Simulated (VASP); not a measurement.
Here is a VASP 6.6.1 calculation.

INCAR

```
SYSTEM = WS2
PREC = Accurate ; ENCUT = 520
EDIFF = 1E-6 ; ISMEAR = 0
SIGMA = 0.02 ; LREAL = .FALSE.
LASPH = .TRUE. ; NELM = 60
ALGO = Normal ; ISIF = 2
LWAVE = .FALSE. ; LCHARG = .FALSE.
GGA = PE ; NBANDS = 35
```

KPOINTS

```
regular mesh
0
G
  12 12 2
  0 0 0
```

Contents of POSCAR:

```
WS2
1.0
    3.0602638552      0.0013433496      0.0000000000
   -1.5289079603      2.7831731275      0.0000000000
    0.0000000000      0.0000000000     15.0235675846
W S
2 4
Direct
    0.3349100699      0.6699401835      0.2500000000
    0.6650899301      0.3300598165      0.7500000000
    0.3343223215      0.6687379007      0.6442489774
    0.6656776785      0.3312620993      0.1442489774
    0.3343223215      0.6687379007      0.8557510226
    0.6656776785      0.3312620993      0.3557510226
```

Potentials or basis: VASP PAW PBE potentials, release 64 (W_sv, S).

The run is started by

```bash
$ cat potpaw_PBE.64/W_sv/POTCAR potpaw_PBE.64/S/POTCAR > POTCAR
$ mpirun -np 1 vasp_std > vasp.out
```

Predict the pressure.

2.9 GPa.

Estimate the band gap on the k mesh.

1.72 eV (least direct gap 2.02 eV).

Predict the largest force.

0.004 eV/Å.

Stress tensor (GPa, compression positive):
```
 8.69 -0.07  0.00
-0.07 -0.07  0.00
 0.00  0.00 -0.03
```

Caveat: the cell differs from its parent crystal (uniaxial strain along a: -4.0 %, then relaxed in part); the stress differs along the axes, from -0 to 9 GPa; spin-orbit coupling is left out, which moves the levels of the heavy elements; this functional lacks dispersion, which binds layers or chains, so the pressure and a relaxed spacing across them are unreliable. A k mesh can miss the band edges.

Time and hardware: the PBE single point behind this (6 atoms in its input) took 4.3 min of wall time on one MPI rank of AMD EPYC 9R45 (Zen 5). The host was shared with other jobs.
